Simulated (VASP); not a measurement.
# Bi (P-1) in VASP: electric field gradients with PBEsol

Aim: the electric field gradients of Bi with PBEsol.

Everything below comes from runs of VASP 6.6.1. Logs are shortened: lines on timing, memory, paths and dates and some standing lists are left out, and cuts for length are marked.

**1. The cell of the first run**

The typed cell holds 2 atoms: a = 4.539 Å, b = 4.578 Å, c = 11.830 Å, α = 90.41°, β = 91.14°, γ = 120.85°.

**2. Electric field gradients, PBEsol (equal xy, yz and zx shear strains of -2 %)**

Contents of INCAR:

```
SYSTEM = Bi
ALGO = Normal
EDIFF = 1E-8
ENCUT = 520
GGA = PS
ISIF = 2
ISMEAR = -1
LASPH = .True.
LCHARG = .False.
LEFG = .True.
LREAL = .False.
LWAVE = .False.
NBANDS = 22
NELM = 60
PREC = Accurate
SIGMA = 0.03
```

Contents of KPOINTS:

```
k-points
0
Gamma
  9 9 3
  0 0 0
```

Contents of POSCAR:

```
Bi
1.0
    4.5390002997     -0.0453900030     -0.0453900030
   -2.3088090456      3.9535845689     -0.0166138942
   -0.1182900000     -0.1182900000     11.8290000000
Bi
2
Direct
    0.3333333333      0.6666666667      0.2500000000
    0.6666666667      0.3333333333      0.7500000000
```

Potentials or basis: VASP PAW PBE potentials, release 64 (Bi_d).

On the command line:

```sh
cat potpaw_PBE.64/Bi_d/POTCAR > POTCAR
mpirun -np 1 vasp_std > vasp.out
```

OUTCAR:

```text
SYSTEM = Bi
   EDIFF = 1E-8
   ENCUT = 520
   GGA = PS
   ISIF = 2
   ISMEAR = -1
   LASPH = .True.
   LREAL = .False.
   NELM = 60
   PREC = Accurate

 ion  position               nearest neighbor table
   1  0.333  0.667  0.250-
   2  0.667  0.333  0.750-

  LATTYP: Found a triclinic cell.
 ALAT       =     4.5001758052
 B/A-ratio  =     1.0087281861
 C/A-ratio  =     2.6288268176
 COS(alpha) =     0.0198960208
 COS(beta)  =     0.0274156886
 COS(gamma) =     0.4869832429

  Lattice vectors:

 A1 = (   2.2301912541,   3.9081945659,  -0.0620038972)
 A2 = (   4.5390002997,  -0.0453900030,  -0.0453900030)
 A3 = (   0.1182900000,   0.1182900000, -11.8290000000)

Analysis of symmetry for initial positions (statically):
=====================================================================
 Subroutine PRICEL returns:
 Original cell was already a primitive cell.

 Routine SETGRP: Setting up the symmetry group for a
 triclinic supercell.

 Subroutine GETGRP returns: Found  2 space group operations
 (whereof  2 operations were pure point group operations)
 out of a pool of  2 trial point group operations.

The static configuration has the point symmetry S_2 .

Analysis of symmetry for dynamics (positions and initial velocities):
=====================================================================
 Subroutine PRICEL returns:
 Original cell was already a primitive cell.

 Routine SETGRP: Setting up the symmetry group for a
 triclinic supercell.

 Subroutine GETGRP returns: Found  2 space group operations
 (whereof  2 operations were pure point group operations)
 out of a pool of  2 trial point group operations.

The dynamic configuration has the point symmetry S_2 .

 Subroutine INISYM returns: Found  2 space group operations
 (whereof  2 operations are pure point group operations),
 and found     1 'primitive' translations

----------------------------------------------------------------------------------------

                                     Primitive cell

  volume of cell :     210.9929

  direct lattice vectors                    reciprocal lattice vectors
     4.539000300 -0.045390003 -0.045390003     0.221642431  0.129449205  0.003510916
    -2.308809046  3.953584569 -0.016613894     0.002570169  0.254446746  0.002570169
    -0.118290000 -0.118290000 11.829000000     0.000854092  0.000854092  0.084555082

  length of vectors
     4.539454177  4.578395590 11.830182841     0.256699806  0.254472706  0.084563708

  position of ions in fractional coordinates (direct lattice)
     0.333333333  0.666666667  0.250000000
     0.666666667  0.333333333  0.750000000

  ion indices of the primitive-cell ions
   primitive index   ion index
                 1           1
                 2           2

----------------------------------------------------------------------------------------

 KPOINTS: k-points

Automatic generation of k-mesh.
 Grid dimensions read from file:
 generate k-points for:    9    9    3

 Generating k-lattice:

  Cartesian coordinates                     Fractional coordinates (reciprocal lattice)
     0.024626937  0.014383245  0.000390102     0.111111111 -0.000000000  0.000000000
     0.000285574  0.028271861  0.000285574    -0.000000000  0.111111111 -0.000000000
     0.000284697  0.000284697  0.028185027     0.000000000  0.000000000  0.333333333

  Length of vectors
     0.028522201  0.028274745  0.028187903

  Shift w.r.t. Gamma in fractional coordinates (k-lattice)
     0.000000000  0.000000000  0.000000000

 Subroutine IBZKPT returns following result:
 ===========================================

 Found    122 irreducible k-points:

 Following reciprocal coordinates:
            Coordinates               Weight
  0.000000  0.000000  0.000000      1.000000
  0.111111  0.000000  0.000000      2.000000
  0.222222  0.000000  0.000000      2.000000
  0.333333  0.000000 -0.000000      2.000000
  0.444444  0.000000  0.000000      2.000000
  0.000000  0.111111  0.000000      2.000000
[... 16 lines left out ...]
 -0.111111  0.222222 -0.000000      2.000000
  0.000000  0.333333 -0.000000      2.000000
 [... further k-points ...]
   k-points           NKPTS =    122   k-points in BZ     NKDIM =    122   number of bands    NBANDS=     22
   number of dos      NEDOS =    301   number of ions     NIONS =      2
   total plane-waves  NPLWV = 116640
   dimension x,y,z NGX =    36 NGY =   36 NGZ =   90
   dimension x,y,z NGXF=    72 NGYF=   72 NGZF=  180
   ions per type =               2
   NGX,Y,Z   is equivalent  to a cutoff of  13.18, 13.07, 12.65 a.u.
   NGXF,Y,Z  is equivalent  to a cutoff of  26.37, 26.14, 25.29 a.u.
 SYSTEM =  Bi
   PREC   = accura    normal or accurate (medium, high low for compatibility)
   ISTART =      0    job   : 0-new  1-cont  2-samecut
   ICHARG =      2    charge: 1-file 2-atom 10-const
   ISPIN  =      1    spin polarized calculation?
   LNONCOLLINEAR =      F non collinear calculations
   LSORBIT =      F    spin-orbit coupling
   LASPH  =      T    aspherical Exc in radial PAW
   ENCUT  =  520.0 eV  38.22 Ry    6.18 a.u.   8.44  8.51 22.00*2*pi/ulx,y,z
   NELM   =     60;   NELMIN=  2; NELMDL= -5     # of ELM steps
   EDIFF  = 0.1E-07   stopping-criterion for ELM
   LREAL  =      F    real-space projection
   EDIFFG = 0.1E-06   stopping-criterion for IOM
   NSW    =      0    number of steps for IOM
   IBRION =     -1    ionic relax: 0-MD 1-quasi-New 2-CG
   NFREE  =      0    steps in history (QN), initial steepest desc. (CG)
   ISIF   =      2    stress and relaxation
   ISYM   =      2    0-nonsym 1-usesym 2-fastsym
   POTIM  = 0.5000    time-step for ionic-motion
   TEBEG  =    0.0;   TEEND  =   0.0 temperature during run
   PSTRESS=    0.0 pullay stress
   NELECT =      30.0000    total number of electrons
   NUPDOWN=      -1.0000    fix difference up-down
   EMIN   =  10.00;   EMAX   =-10.00  energy-range for DOS
   EFERMI =   0.00;   METHOD = LEGACY
   ISMEAR =    -1;   SIGMA  =   0.03  broadening in eV -4-tet -1-fermi 0-gaus
   EFERMI_NEDOS =   21; number of points for ismear=-14 and -15
   IALGO  =     38    algorithm
   IMIX   =      4    mixing-type and parameters
     AMIX     =   0.40;   BMIX     =  1.00
     AMIX_MAG =   1.60;   BMIX_MAG =  1.00
  volume/ion in A,a.u.               =     105.50       711.93
  Fermi-wavevector in a.u.,A,eV,Ry     =   0.854462  1.614699  9.933679  0.730105
  Thomas-Fermi vector in A             =   1.971062
   LORBIT       =      0    0 simple, 1 ext, 2 COOP (PROOUT), +10 PAW based schemes
   GGA     = PS    functional components
   LHFCALC =     F    Hartree Fock is set to
   AEXX    =    0.0000 exact exchange contribution
   IVDW    =     0    specifies the selected vdW correction
   LEPSILON=     F    determine dielectric tensor
   LRPA    =     F    only Hartree local field effects (RPA)
 non-spin polarized calculation
  energy-cutoff  :      520.00
  volume of cell :      210.99
 maximum number of plane-waves:      5726
 NGX is ok and might be reduce to    36

 number of electron      29.9999994 magnetization

 Free energy of the ion-electron system (eV)
  ---------------------------------------------------
  ext. energy  EPLUGINS =         0.00000000
  ---------------------------------------------------
  free energy    TOTEN  =        -3.38086351 eV

  energy without entropy =       -3.35965265  energy(sigma->0) =       -3.37025808

 E-fermi :  -1.1530     XC(G=0):  -5.4273

 val. band max:       -1.1533258530   @ k =   0.3333   0.0000   0.3333
 cond. band min:      -1.1514606916   @ k =  -0.4444   0.1111   0.3333
 fundamental gap:      0.0018651614
 Fermi energy:        -1.1530370868

 k-point     1 :       0.0000    0.0000    0.0000
  band No.  band energies     occupation
      1     -23.9258      2.00000
      2     -23.9258      2.00000
      3     -23.9220      2.00000
      4     -23.9219      2.00000
      5     -23.9179      2.00000
      6     -23.9179      2.00000
[... 14 lines left out ...]
     21       4.5267      0.00000
     22       4.7112      0.00000

 k-point     2 :       0.1111    0.0000    0.0000
  band No.  band energies     occupation
      1     -23.9255      2.00000
      2     -23.9254      2.00000
      3     -23.9220      2.00000
      4     -23.9220      2.00000
      5     -23.9182      2.00000
      6     -23.9182      2.00000
[... 542 lines left out ...]
 k-point    24 :       0.0000    0.3333   -0.0000
  band No.  band energies     occupation
      1     -23.9235      2.00000
      2     -23.9235      2.00000
      3     -23.9231      2.00000
      4     -23.9230      2.00000
      5     -23.9191      2.00000
      6     -23.9191      2.00000
[... 14 lines left out ...]
     21       4.3351      0.00000
     22       4.8503      0.00000

 [... further k-points ...]

------------------------ aborting loop because EDIFF is reached ----------------------------------------

  FORCE on cell =-STRESS in cart. coord.  units (eV):
  Direction    XX          YY          ZZ          XY          YZ          ZX
  --------------------------------------------------------------------------------------
  -------------------------------------------------------------------------------------
  Total       -6.7626608     -6.7778574     -0.5348734     -0.1020397      0.0555253      0.0554948
  in kB      -51.3523447    -51.4677400     -4.0615675     -0.7748395      0.4216321      0.4214005
  external PRESSURE =     -35.6272174 kB  Pullay stress =       0.0000000 kB

 VOLUME and BASIS-vectors are now :
 -----------------------------------------------------------------------------
  energy-cutoff  :      520.00
  volume of cell :      210.99
      direct lattice vectors                 reciprocal lattice vectors
     4.539000300 -0.045390003 -0.045390003     0.221642431  0.129449205  0.003510916
    -2.308809046  3.953584569 -0.016613894     0.002570169  0.254446746  0.002570169
    -0.118290000 -0.118290000 11.829000000     0.000854092  0.000854092  0.084555082

 POSITION                                       TOTAL-FORCE (eV/Angst)
 -----------------------------------------------------------------------------------
     -0.05578      2.59102      2.93104        -0.001880      0.000105     -0.000432
      2.16768      1.19888      8.83595         0.001880     -0.000105      0.000432
 -----------------------------------------------------------------------------------
    total drift:                               -0.000000      0.000000      0.000000

  FREE ENERGIE OF THE ION-ELECTRON SYSTEM (eV)
  ---------------------------------------------------
  free  energy   TOTEN  =        -3.3808635055 eV

  energy  without entropy=       -3.3596526533  energy(sigma->0) =       -3.37025808

 Electric field gradients (V/A^2)
---------------------------------------------------------------------
 ion       V_xx      V_yy      V_zz      V_xy      V_xz      V_yz
---------------------------------------------------------------------
   1      63.891    63.311  -127.202   -10.924    -2.121    -2.108
   2      63.891    63.311  -127.202   -10.924    -2.121    -2.108
---------------------------------------------------------------------

 Electric field gradients after diagonalization (V/A^2)
 (convention: |V_zz| > |V_xx| > |V_yy|)
----------------------------------------------------------------------
 ion       V_xx      V_yy      V_zz     asymmetry (V_yy - V_xx)/ V_zz
----------------------------------------------------------------------
   1      74.528    52.723  -127.251       0.171
   2      74.528    52.723  -127.251       0.171
----------------------------------------------------------------------

           NMR quadrupolar parameters

 Cq : quadrupolar parameter    Cq=e*Q*V_zz/h
 eta: asymmetry parameters     (V_yy - V_xx)/ V_zz
 Q  : nuclear electric quadrupole moment in mb (millibarn)
----------------------------------------------------------------------
 ion       Cq(MHz)       eta       Q (mb)
----------------------------------------------------------------------
   1      -0.308       0.171       1.000
   2      -0.308       0.171       1.000
----------------------------------------------------------------------
```

Run time: 7.2 min. Hardware: 1 thread of Intel Xeon Platinum 8488C (Sapphire Rapids), shared host; peak memory 0.63 GiB.

What came out:

```yaml
Free_energy: -3.3809 eV
Pressure: -3.6 GPa
Band_gap_on_the_k_mesh: zero (bands 15 and 16 overlap by 2.09 eV)
Largest_electric_field_gradient_by_atom: Bi -127.3 V/Å²
```

Stress tensor (GPa, compression positive):
```
-5.14 -0.08  0.04
-0.08 -5.15  0.04
 0.04  0.04 -0.41
```

Levels at points of the mesh, in eV from the Fermi level:
| k point | band 13 | band 14 | band 15 | band 16 | band 17 | band 18 |
| --- | --- | --- | --- | --- | --- | --- |
| (0.00, 0.00, 0.00) | -0.84 | -0.34 | 1.39 | 1.40 | 1.47 | 1.48 |

Electric field gradients, principal values (V/Å²):
```csv
atom,least,middle,greatest (by size)
1 Bi,52.723,74.528,-127.251
2 Bi,52.723,74.528,-127.251
```

Caveat: the cell differs from its parent crystal (equal xy, yz and zx shear strains of -2 %); the cell stands under tension; without QUAD_EFG the Cq values of the log hold for a quadrupole moment of 1 mb, not for the nuclei; the PAW data sets were made with another functional, which shifts forces and pressure a little; spin-orbit coupling is left out, which moves the levels of the heavy elements.
